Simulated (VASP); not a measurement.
# Al8H: single point with PBE

Al8H, a slab with vacuum:

```
Al H
1.0
     5.71352    0.00000    0.00000
     0.00000    8.08013    0.00000
     0.00000    0.00000   22.24328
Al H
16 2
Direct
  0.25000 0.25000 0.17983
  0.25000 0.75000 0.17983
  0.75000 0.25000 0.17983
  0.75000 0.75000 0.17983
  0.00000 0.00000 0.24405
  0.00000 0.50000 0.24405
  0.50000 0.00000 0.24405
  0.50000 0.50000 0.24405
  0.25000 0.25000 0.31026
  0.25000 0.75000 0.31026
  0.75000 0.25000 0.31026
  0.75000 0.75000 0.31026
  0.00000 0.00000 0.37060
  0.00000 0.50000 0.37060
  0.50000 0.00000 0.37060
  0.50000 0.50000 0.37060
  0.75000 0.95359 0.48749
  0.75000 0.04641 0.48749
```

```yaml
Program: VASP 6.6.1
Task: single point
Functional: PBE
Potentials_or_basis: VASP PAW PBE potentials, release 64 (Al, H)
Cutoff: 520 eV
k_mesh: 5 × 4 × 1
Occupations: gaussian, width 0.1 eV
Spin: no spin polarisation
Dipole_correction: yes
Further_INCAR_settings: LREAL = Auto; ALGO = Normal; EDIFF = 1e-06; NBANDS = 40
```

```
Largest force          : 0.215 eV/Å
Band gap on the k mesh : zero (bands 25 and 26 overlap by 0.49 eV)
```

Forces on the atoms (eV/Å):
```
Al   0.000  0.017  0.183
Al   0.000 -0.017  0.183
Al   0.000 -0.001  0.210
Al   0.000  0.001  0.210
Al   0.022  0.000 -0.209
Al   0.017  0.000 -0.206
Al  -0.022  0.000 -0.209
Al  -0.017  0.000 -0.206
Al   0.000 -0.011 -0.044
Al   0.000  0.011 -0.044
Al   0.000 -0.033  0.019
Al   0.000  0.033  0.019
Al   0.099  0.000 -0.174
Al   0.007  0.000  0.006
Al  -0.099  0.000 -0.174
Al  -0.007  0.000  0.006
H    0.000 -0.003  0.215
H    0.000  0.003  0.215
```

Levels at points of the mesh, in eV from the Fermi level:
| k point | band 22 | band 23 | band 24 | band 25 | band 26 | band 27 | band 28 | band 29 |
| --- | --- | --- | --- | --- | --- | --- | --- | --- |
| (0.00, 0.00, 0.00) | -1.38 | -0.82 | -0.76 | -0.54 | -0.16 | -0.14 | 0.21 | 1.17 |
| (0.00, 0.50, 0.00) | -0.94 | -0.94 | -0.87 | -0.87 | 0.20 | 0.24 | 0.25 | 0.25 |

Run time: 6.7 min on 1 thread of AMD EPYC 9R45 96-Core Processor (Zen 5), on a shared host, peak memory 0.86 GiB.
